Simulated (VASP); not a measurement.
Wanted: the native input for a VASP 6.6.1 run.

- Task: single point
- Functional: PBE
- Potentials or basis: VASP PAW PBE potentials, release 64 (K_sv, F)
- Cutoff: 520 eV
- k mesh: 6 × 6 × 6
- Occupations: fermi-dirac, width 0.02 eV
- Spin: no spin polarisation
- Dipole correction: no
- Further INCAR settings: ALGO = Normal; EDIFF = 1e-06; NBANDS = 24

The structure of KF lies in POSCAR:

```
KF
1.0
    4.6644023058      0.0000000000      0.0000000000
   -2.3322011529      3.8841258561      0.0000000000
    0.0000000000      0.0000000000      5.2712956397
K F
2 2
Direct
    0.3297951940      0.6595903880     -0.0625000000
    0.6702048060      0.3404096120      0.4375000000
    0.3308253212      0.6616506424      0.4375000000
    0.6691746788      0.3383493576      0.9375000000
```

This cell differs from its parent crystal: uniaxial x strain +4.0%.

One way to write it, as run:

INCAR

```
SYSTEM = KF
  PREC = Accurate
  ENCUT = 520
  EDIFF = 1E-6
  ISMEAR = -1
  SIGMA = 0.02
  LREAL = .False.
  LASPH = .True.
  NELM = 100
  ALGO = Normal
  ISIF = 2
  LWAVE = .False.
  LCHARG = .False.
  GGA = PE
  NBANDS = 24
```

KPOINTS

```
regular mesh
0
Gamma
  6 6 6
  0 0 0
```

Potentials or basis: VASP PAW PBE potentials, release 64 (K_sv, F).

Run with:

```sh
$ cat potpaw_PBE.64/K_sv/POTCAR potpaw_PBE.64/F/POTCAR > POTCAR
$ mpirun -np 1 vasp_std > vasp.out
```

It gave:

The pressure is 0.3 GPa. The largest force is 0.004 eV/Å. The band gap on the k mesh is 5.22 eV.

Caveat: the cell differs from its parent crystal (uniaxial x strain +4.0%); the structure was generated, so it needn't be the stable form of KF.

Wall time 59 s on 1 thread of Intel(R) Xeon(R) Platinum 8488C (Sapphire Rapids), on a shared host, peak memory 0.27 GiB.
